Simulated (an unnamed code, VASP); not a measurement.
MnSb in VASP and in the unnamed code

```
Mn Sb
1.0
     3.27144    0.00000    0.00000
     0.00000    3.27144    0.00000
     0.00000    0.00000    3.27144
Mn Sb
1 1
Direct
  0.00000 0.00000 0.00000
  0.50000 0.50000 0.50000
```

Alike in both runs: task single point; functional PBE; k mesh 12 × 12 × 12; occupations gaussian, width 0.1 eV; no spin polarisation.

```csv
,VASP,unnamed code
version,VASP 6.6.1,unnamed code
potentials or method,"VASP PAW PBE potentials, release 64 (Mn_pv, Sb)","scalar-relativistic, plane waves, PAW"
plane-wave cutoff (eV),520,420
valence electrons in the cell,18,30
```

The unnamed code gave:

```
gap on the k mesh at the Fermi level (eV) : none
pressure (GPa)                            : -11.3
```

Question: Estimate VASP's values.

Answer: gap on the k mesh at the Fermi level (eV): none; pressure (GPa): -11.4.

A gap of «none» marks a metal or a gap that the smearing closes. With one functional, cell and mesh, what is left measures potentials, basis and numerics. VASP's potentials hold 18 valence electrons a cell and the unnamed code's 30, so a difference there can come from the potentials and not from the codes.

Spin-orbit coupling is off throughout.

How long it took:

- unnamed code: 2.4 s of wall time on 1 thread of an Arm Neoverse V2, started by `dft run input.yaml --threads 1 --pin off --max-ram 2560MiB --backend cpu --events-out ev --progress --plain --runs-dir out`.

Each run was timed once on a host shared with other jobs, which can slow it. A run may also have computed things that aren't shown. The unnamed code was a development build. These times show the scale of the cost.
